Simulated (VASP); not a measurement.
# Ba2ZnP2 (P1) in VASP: relaxation of cell and atoms with PBE

Aim: the relaxation of cell and atoms of Ba2ZnP2 with PBE.

All numbers are computed with VASP 6.6.1; they aren't measurements. Logs are shortened: lines on timing, memory, paths and dates and some standing lists are left out, and cuts for length are marked.

**1. The cell of the first run**

The typed cell holds 10 atoms: a = 6.392 Å, b = 6.706 Å, c = 6.663 Å, α = 88.69°, β = 89.16°, γ = 90.69°.

**2. Relaxation of cell and atoms, PBE**

Contents of INCAR:

```
PREC = Accurate
ENCUT = 600
EDIFF = 1E-6
ISMEAR = 0
SIGMA = 0.1
LREAL = False
LASPH = True
NELM = 60
ALGO = Normal
ISIF = 3
LWAVE = False
LCHARG = False
GGA = PE
IBRION = 2
NSW = 80
EDIFFG = -0.025
```

Contents of KPOINTS:

```
regular mesh
0
Gamma
  2 2 2
```

Contents of POSCAR:

```
Ba2ZnP2
1.0
   -0.0390157086      0.0472882748      6.3918369824
    6.7055564874      0.0763051721     -0.0405101038
    0.0763051721      6.6628442696      0.0490995291
Ba Zn P
4 2 4
Direct
    0.5191153469      0.7790374364      0.7899893016
    0.5136192561      0.1793181284      0.2315139681
    0.0051114052      0.7522951013      0.2129357491
   -0.0043177095      0.2298982425      0.7823791202
    0.7567251066      0.5063156296      0.4911244090
    0.2155337085      0.5344908586      0.4865015159
   -0.0070966060      0.3111851215      0.2793145720
   -0.0185237546      0.7293638958      0.6808609903
    0.5118247554      0.2836631726      0.7400315953
    0.5080084914      0.6944324132      0.3053487786
```

Potentials or basis: VASP PAW PBE potentials, release 64 (Ba_sv, Zn, P).

Command:

```bash
cat potpaw_PBE.64/Ba_sv/POTCAR potpaw_PBE.64/Zn/POTCAR potpaw_PBE.64/P/POTCAR > POTCAR
mpirun -np 1 vasp_std > vasp.out
```

OUTCAR:

```text
PREC = Accurate
   ENCUT = 600
   EDIFF = 1E-6
   ISMEAR = 0
   LREAL = False
   LASPH = True
   NELM = 60
   ISIF = 3
   GGA = PE
   IBRION = 2
   NSW = 80
   EDIFFG = -0.025

 ion  position               nearest neighbor table
   1  0.519  0.779  0.790-   8 3.06   5 3.12   6 3.28  10 3.29   9 3.35   9 3.39  10 3.47   8 3.54
                             2 4.03   3 4.23   4 4.27   3 4.30   4 4.54   2 4.54
   2  0.514  0.179  0.232-   7 3.20   5 3.22  10 3.28   9 3.33   7 3.47   9 3.48  10 3.50   6 3.52
                             1 4.03   4 4.27   3 4.28   3 4.31   4 4.51   1 4.54
   3  0.005  0.752  0.213-   6 2.70   5 2.90   7 2.98   8 3.12  10 3.24  10 3.31   8 3.56   7 3.79
                             1 4.23   4 4.25   2 4.28   1 4.30   2 4.31   4 4.58
   4  0.996  0.230  0.782-   5 3.09   6 3.11   9 3.13   9 3.32   7 3.37   7 3.38   8 3.40   8 3.44
                             3 4.25   1 4.27   2 4.27   2 4.51   1 4.54   3 4.58
   5  0.757  0.506  0.491-  10 2.38   8 2.45   7 2.46   9 2.68   3 2.90   6 2.94   4 3.09   1 3.12
                             2 3.22
   6  0.216  0.534  0.487-   8 2.39  10 2.43   7 2.50   3 2.70   5 2.94   4 3.11   1 3.28   2 3.52

   7  0.993  0.311  0.279-   5 2.46   6 2.50   3 2.98   2 3.20   4 3.37   4 3.38   2 3.47   3 3.79

   8  0.981  0.729  0.681-   6 2.39   5 2.45   1 3.06   3 3.12   4 3.40   4 3.44   1 3.54   3 3.56

   9  0.512  0.284  0.740-   5 2.68   4 3.13   4 3.32   2 3.33   1 3.35   1 3.39   2 3.48
  10  0.508  0.694  0.305-   5 2.38   6 2.43   3 3.24   2 3.28   1 3.29   3 3.31   1 3.47   2 3.50

  LATTYP: Found a triclinic cell.
 ALAT       =     9.2085500712
 B/A-ratio  =     0.6941517315
 C/A-ratio  =     1.0382579370
 COS(alpha) =     0.0017833140
 COS(beta)  =     0.5236052404
 COS(gamma) =     0.6853694031

  Lattice vectors:

 A1 = (  -6.6665407788,  -0.1235934469,  -6.3513268786)
 A2 = (   0.0390157086,  -0.0472882748,  -6.3918369824)
 A3 = (  -6.7818616595,  -6.7391494417,  -0.0085894253)

Analysis of symmetry for initial positions (statically):
=====================================================================
 Subroutine PRICEL returns:
 Original cell was already a primitive cell.

 Routine SETGRP: Setting up the symmetry group for a
 triclinic supercell.

 Subroutine GETGRP returns: Found  1 space group operations
 (whereof  1 operations were pure point group operations)
 out of a pool of  2 trial point group operations.

The static configuration has the point symmetry C_1 .

Analysis of symmetry for dynamics (positions and initial velocities):
=====================================================================
 Subroutine PRICEL returns:
 Original cell was already a primitive cell.
[... 113 lines left out ...]
   ISIF   =      3    stress and relaxation
   ISYM   =      2    0-nonsym 1-usesym 2-fastsym
   POTIM  = 0.5000    time-step for ionic-motion
   TEBEG  =    0.0;   TEEND  =   0.0 temperature during run
   PSTRESS=    0.0 pullay stress
   NELECT =      84.0000    total number of electrons
   NUPDOWN=      -1.0000    fix difference up-down
   EMIN   =  10.00;   EMAX   =-10.00  energy-range for DOS
   EFERMI =   0.00;   METHOD = LEGACY
   ISMEAR =     0;   SIGMA  =   0.10  broadening in eV -4-tet -1-fermi 0-gaus
   EFERMI_NEDOS =   21; number of points for ismear=-14 and -15
   IALGO  =     38    algorithm
   IMIX   =      4    mixing-type and parameters
     AMIX     =   0.40;   BMIX     =  1.00
     AMIX_MAG =   1.60;   BMIX_MAG =  1.00
  volume/ion in A,a.u.               =      28.55       192.67
  Fermi-wavevector in a.u.,A,eV,Ry     =   1.088830  2.057591 16.130400  1.185551
  Thomas-Fermi vector in A             =   2.225020
   LORBIT       =      0    0 simple, 1 ext, 2 COOP (PROOUT), +10 PAW based schemes
   GGA     = PE    functional components
   LHFCALC =     F    Hartree Fock is set to
   AEXX    =    0.0000 exact exchange contribution
   IVDW    =     0    specifies the selected vdW correction
   LEPSILON=     F    determine dielectric tensor
   LRPA    =     F    only Hartree local field effects (RPA)
 conjugate gradient relaxation of ions
 non-spin polarized calculation
 Gauss-broadening in eV      SIGMA  =   0.10
  energy-cutoff  :      600.00
  volume of cell :      285.51
 maximum number of plane-waves:      9559
 NGX is ok and might be reduce to    54
   NGX = 25   NGY = 27   NGZ = 27

--------------------------------------- Ionic step        1  -------------------------------------------

 number of electron      83.9999996 magnetization

 Free energy of the ion-electron system (eV)
  ---------------------------------------------------
  ext. energy  EPLUGINS =         0.00000000
  ---------------------------------------------------
  free energy    TOTEN  =       -38.53265849 eV

  energy without entropy =      -38.53265479  energy(sigma->0) =      -38.53265664

------------------------ aborting loop because EDIFF is reached ----------------------------------------

  FORCE on cell =-STRESS in cart. coord.  units (eV):
  Direction    XX          YY          ZZ          XY          YZ          ZX
  --------------------------------------------------------------------------------------
  -------------------------------------------------------------------------------------
  Total        5.3999933      5.9729708      5.1845249     -3.4191489      0.8555554     -0.4066299
  in kB       30.3026331     33.5179574     29.0935097    -19.1869153      4.8010398     -2.2818465
  external PRESSURE =      30.9713667 kB  Pullay stress =       0.0000000 kB
[... 113 lines left out ...]
  FREE ENERGIE OF THE ION-ELECTRON SYSTEM (eV)
  ---------------------------------------------------
  free  energy   TOTEN  =       -39.2282765665 eV

  energy  without entropy=      -39.2282757482  energy(sigma->0) =      -39.22827616

[... ionic steps 4 to 19 ...]

--------------------------------------- Ionic step       20  -------------------------------------------

 number of electron      84.0000022 magnetization

------------------------ aborting loop because EDIFF is reached ----------------------------------------
[... 83 lines left out ...]
--------------------------------------- Ionic step       22  -------------------------------------------

 number of electron      84.0000026 magnetization

 Free energy of the ion-electron system (eV)
  ---------------------------------------------------
  ext. energy  EPLUGINS =         0.00000000
  ---------------------------------------------------
  free energy    TOTEN  =       -39.65353982 eV

  energy without entropy =      -39.65353961  energy(sigma->0) =      -39.65353972

 E-fermi :   3.2138     XC(G=0):  -8.9813

 val. band max:        2.8635832847   @ k =  -0.0000   0.5000  -0.0000
 cond. band min:       3.5573485924   @ k =   0.5000  -0.0000  -0.0000
 fundamental gap:      0.6937653077
 Fermi energy:         3.2137755726

 k-point     1 :       0.0000    0.0000    0.0000
  band No.  band energies     occupation
      1     -24.8225      2.00000
      2     -24.7729      2.00000
      3     -24.7672      2.00000
      4     -24.7638      2.00000
      5     -10.5846      2.00000
      6     -10.3636      2.00000
[... 450 lines left out ...]
  FREE ENERGIE OF THE ION-ELECTRON SYSTEM (eV)
  ---------------------------------------------------
  free  energy   TOTEN  =       -39.6535398211 eV

  energy  without entropy=      -39.6535396148  energy(sigma->0) =      -39.65353972

 reached required accuracy - stopping structural energy minimisation
```

OSZICAR:

```text
N       E                     dE             d eps       ncg     rms          rms(c)
DAV:   1     0.777478435230E+03    0.77748E+03   -0.38835E+04   800   0.179E+03
DAV:   2     0.637363579612E+02   -0.71374E+03   -0.69208E+03   888   0.400E+02
DAV:   3    -0.354292922893E+02   -0.99166E+02   -0.96903E+02   970   0.155E+02
[... 222 lines left out ...]
DAV:   2    -0.396536547291E+02   -0.98073E-04   -0.48843E-03   968   0.392E-01    0.758E-02
DAV:   3    -0.396535609384E+02    0.93791E-04   -0.31685E-04  1192   0.906E-02    0.364E-02
DAV:   4    -0.396535385108E+02    0.22428E-04   -0.58545E-05   976   0.445E-02    0.870E-03
DAV:   5    -0.396535394554E+02   -0.94459E-06   -0.10261E-05   840   0.228E-02    0.507E-03
DAV:   6    -0.396535398211E+02   -0.36570E-06   -0.14419E-06   672   0.129E-02
  22 F= -.39653540E+02 E0= -.39653540E+02  d E =-.444174E-03
```

Wall time 32 min (1 thread of Intel Xeon Platinum 8488C (Sapphire Rapids), shared host); peak memory 0.5 GiB.

Results:

* Free energy: -39.6535 eV
* Relaxed volume: 29.30 Å³/atom
* Relaxed cell: a = 6.416 Å, b = 6.758 Å, c = 6.758 Å, α = 90.05°, β = 90.08°, γ = 90.03°
* Space group after relaxing (to 0.1 Å): P4_2/m (No. 84)
* Energy gained by relaxing: 112.1 meV/atom
* Ionic steps: 22
* Pressure after relaxing: 0.0 GPa
* Largest force after relaxing: 0.024 eV/Å
* Band gap on the k mesh: 0.69 eV (least direct gap 0.74 eV)

Forces on the atoms (eV/Å):
```
Ba  -0.001 -0.007  0.005
Ba   0.013 -0.008  0.000
Ba   0.004  0.009 -0.009
Ba  -0.001  0.000  0.000
Zn  -0.022  0.010  0.005
Zn   0.002  0.002 -0.006
P    0.004  0.013  0.003
P    0.001 -0.009 -0.007
P    0.000  0.006  0.005
P    0.000 -0.015  0.004
```

Step by step:
```tsv
step	energy change (eV)	largest force (eV/Å)	pressure (GPa)	volume (Å³)
1	0.0000	3.0507	3.10	285.51
2	-0.6946	0.7193	-1.77	308.84
3	-0.6956	0.7217	-1.60	307.76
4	-0.8794	0.6577	-0.51	298.07
5	-0.9323	0.5366	0.70	289.68
6	-1.0130	0.3445	0.39	290.88
7	-1.0446	0.4726	0.12	292.28
8	-1.0781	0.2899	-0.13	293.88
9	-1.0878	0.1543	-0.32	295.32
10	-1.0971	0.1243	0.32	291.73
11	-1.0973	0.1159	0.22	292.25
12	-1.1040	0.0930	0.04	293.48
13	-1.1050	0.0921	-0.06	294.15
14	-1.1100	0.0821	-0.05	294.13
15	-1.1129	0.0743	-0.05	294.09
16	-1.1167	0.0563	0.06	293.23
17	-1.1175	0.0792	0.14	292.63
18	-1.1187	0.0542	-0.17	294.30
19	-1.1189	0.0446	-0.08	293.79
20	-1.1203	0.0274	-0.02	293.27
21	-1.1204	0.0363	0.00	293.08
22	-1.1209	0.0245	0.02	293.00
```

Final structure:
```
Ba Zn P
1.0
    -0.00258   -0.00298    6.41574
     6.75820   -0.00341   -0.00124
    -0.00194    6.75767   -0.00626
Ba Zn P
4 2 4
Direct
  0.49956 0.78924 0.78184
  0.50034 0.20795 0.22187
  0.00095 0.77941 0.20863
  0.99939 0.21995 0.78912
  0.74991 0.50193 0.49944
  0.25008 0.49989 0.49965
  0.99939 0.29699 0.29285
  0.00064 0.70370 0.70633
  0.50009 0.29423 0.70298
  0.49964 0.70671 0.29728
```

Levels at points of the mesh, in eV from the valence-band top:
| k point | band 39 | band 40 | band 41 | band 42 | band 43 | band 44 | band 45 | band 46 |
| --- | --- | --- | --- | --- | --- | --- | --- | --- |
| (0.00, 0.00, 0.00) | -0.14 | -0.04 | -0.04 | -0.01 | 0.73 | 0.83 | 0.98 | 2.15 |
| (0.50, 0.00, 0.00) | -0.84 | -0.84 | -0.42 | -0.42 | 0.69 | 0.70 | 1.92 | 1.92 |
| (0.00, 0.50, 0.00) | -1.02 | -0.58 | -0.02 | 0.00 | 0.88 | 1.17 | 1.36 | 2.21 |
| (0.50, 0.50, 0.00) | -1.18 | -1.17 | -0.60 | -0.58 | 1.77 | 1.87 | 2.06 | 2.17 |
| (0.00, 0.00, 0.50) | -1.02 | -0.58 | -0.02 | 0.00 | 0.88 | 1.17 | 1.36 | 2.21 |
| (0.50, 0.00, 0.50) | -1.18 | -1.17 | -0.60 | -0.58 | 1.78 | 1.87 | 2.06 | 2.16 |
| (0.00, 0.50, 0.50) | -1.22 | -1.13 | -0.63 | -0.08 | 1.42 | 2.36 | 2.47 | 2.48 |
| (0.50, 0.50, 0.50) | -1.03 | -1.03 | -1.02 | -1.01 | 1.59 | 1.60 | 2.35 | 2.35 |

Caveat: the k points lie up to 0.49 Å⁻¹ apart in the final cell; semilocal functionals underestimate gaps, and a narrow one can read as zero; spin-orbit coupling is left out, which moves the levels of the heavy elements. A k mesh can miss the band edges.
